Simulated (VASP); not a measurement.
Write the native input for VASP 6.6.1 that does the following.

| Item | Value |
| --- | --- |
| Task | single point |
| Functional | LDA |
| Potentials or basis | VASP PAW LDA potentials, release 64 (Mg_sv, O) |
| Cutoff | 840 eV |
| k mesh | 8 × 8 × 8 |
| Occupations | gaussian, width 0.02 eV |
| Spin | no spin polarisation |
| Dipole correction | no |
| Further INCAR settings | ALGO = Normal; EDIFF = 1e-06; NBANDS = 15 |

The structure of MgO lies in POSCAR:

```
MgO
1.0
    0.0000000000      2.0595237678      2.0929403819
    2.0595237678      0.0000000000      2.0929403819
    2.0595237678      2.0595237678      0.0000000000
Mg O
1 1
Direct
    0.0000000000      0.0000000000      0.0000000000
    0.5000000000      0.5000000000      0.5000000000
```

This cell differs from its parent crystal: strained cell.

The input as run:

INCAR

```
SYSTEM = MgO
PREC = Accurate
ENCUT = 840
EDIFF = 1E-6
ISMEAR = 0
SIGMA = 0.02
LREAL = .FALSE.
LASPH = .TRUE.
NELM = 120
ALGO = Normal
ISIF = 2
LWAVE = .FALSE.
LCHARG = .TRUE.
GGA = CA
LELF = .TRUE.
LVHAR = .TRUE.
NBANDS = 15
GGA_COMPAT = .FALSE.
```

KPOINTS

```
regular mesh
0
G
  8 8 8
  0 0 0
```

Potentials or basis: VASP PAW LDA potentials, release 64 (Mg_sv, O).

Command:

```bash
$ cat potpaw_LDA.64/Mg_sv/POTCAR potpaw_LDA.64/O/POTCAR > POTCAR
$ mpirun -np 1 vasp_std > vasp.out
```

It gave:

- Pressure: 3.1 GPa
- Band gap on the k mesh: 5.16 eV

Caveat: the cell differs from its parent crystal (strained cell); the cell stands under pressure.

It took 23 s on 1 thread of AMD EPYC 7R13 Processor (Zen 3) (shared host), peak memory 0.13 GiB.
